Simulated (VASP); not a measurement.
RbMnF3, 5 atoms in the cell. Symmetry: P4/mmm, No. 123, tetragonal system. Conventional cell: a = 4.189 Å, b = 4.189 Å, c = 4.350 Å, α = 90.00°, β = 90.00°, γ = 90.00°. Within 3.9 Å of Rb (site symmetry 4/mmm) lie 12 F at 2.96 to 3.02 Å and 8 Mn at 3.67 Å. Within 2.8 Å of Mn (site symmetry 4/mmm) lie 6 F at 2.09 to 2.17 Å. F (site symmetry mmm) has 2 Mn at 2.09 Å within 2.8 Å. F (site symmetry 4/mmm) has 2 Mn at 2.17 Å and 4 Rb at 2.96 Å and 8 F at 3.02 Å within 3.1 Å.  This cell differs from its parent crystal: uniaxial strain along a: +3.0 %, then relaxed in part.

```yaml
Program: VASP 6.6.1
Task: single point
Functional: PBEsol
Potentials_or_basis: VASP PAW PBE potentials, release 64 (Rb_sv, Mn_pv, F)
Cutoff: 520 eV
k_mesh: 6 × 6 × 6
Occupations: gaussian, width 0.02 eV
Spin: collinear spin, ferromagnetic start
Starting_moments: "[0.0, 4.58, 0.0, 0.0, 0.0] μB"
Dipole_correction: no
Further_INCAR_settings: ALGO = Normal; EDIFF = 1e-06; NBANDS = 34
```

Potentials or basis: VASP PAW PBE potentials, release 64 (Rb_sv, Mn_pv, F).

Run with:

```sh
$ cat potpaw_PBE.64/Rb_sv/POTCAR potpaw_PBE.64/Mn_pv/POTCAR potpaw_PBE.64/F/POTCAR > POTCAR
$ mpirun -np 1 vasp_std > vasp.out
```

Hardware: 1 thread of AMD EPYC 9R45 96-Core Processor (Zen 5), on a shared host.

**Question.** Estimate the wall time of this run.

**Answer.** It took 85 s on 1 thread of AMD EPYC 9R45 96-Core Processor (Zen 5), with other jobs on the host, peak memory 0.27 GiB. Counts: scf iterations 15, k points 40.
